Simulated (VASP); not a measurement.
Input of a VASP 6.6.1 run:

The input INCAR:

```
SYSTEM = WC3
  ALGO = Normal
  EDIFF = 1E-6
  ENCUT = 600
  GGA = PE
  GGA_COMPAT = .FALSE.
  ISIF = 2
  ISMEAR = 0
  LASPH = .TRUE.
  LCHARG = .TRUE.
  LELF = .TRUE.
  LREAL = .FALSE.
  LVHAR = .TRUE.
  LWAVE = .FALSE.
  NBANDS = 36
  NELM = 120
  PREC = Accurate
  SIGMA = 0.1
```

KPOINTS

```
k-points
0
G
  6 6 4
  0 0 0
```

POSCAR

```
WC3
1.0
    4.4358982408      0.0000000000      0.0000000000
   -2.2179491204      3.8416005651      0.0000000000
    0.0000000000      0.0000000000      4.3522531405
W C
2 6
Direct
    0.3333333333      0.6666666667      0.2500000000
    0.6666666667      0.3333333333      0.7500000000
    0.7820734080      0.5641468161      0.2500000000
    0.2179265920      0.7820734080      0.7500000000
    0.4358531839      0.2179265920      0.2500000000
    0.2179265920      0.4358531839      0.7500000000
    0.7820734080      0.2179265920      0.2500000000
    0.5641468161      0.7820734080      0.7500000000
```

Potentials or basis: VASP PAW PBE potentials, release 64 (W_sv, C).

The run is started by

```bash
$ cat potpaw_PBE.64/W_sv/POTCAR potpaw_PBE.64/C/POTCAR > POTCAR
$ mpirun -np 1 vasp_std > vasp.out
```

Q: Estimate the band gap on the k mesh.

A: Zero (bands 26 and 27 overlap by 0.64 eV).

Q: Predict the largest force.

A: 0.109 eV/Å.

Q: What does it give for the pressure?

A: 1.0 GPa.

Forces in eV/Å, atoms in the order of the input:
```
W    0.000  0.000  0.000
W    0.000  0.000  0.000
C    0.000  0.109  0.000
C   -0.094  0.054  0.000
C   -0.094 -0.054  0.000
C    0.000 -0.109  0.000
C    0.094 -0.054  0.000
C    0.094  0.054  0.000
```

Caveat: the k points lie up to 0.36 Å⁻¹ apart, too coarse for converged energies and pressures of a metal; spin-orbit coupling is left out, which moves the levels of the heavy elements.

Timing: the PBE single point behind this (8 atoms in its input) needed 83 s of wall time on one MPI rank of Intel Xeon 8481C. The host was shared with other jobs.
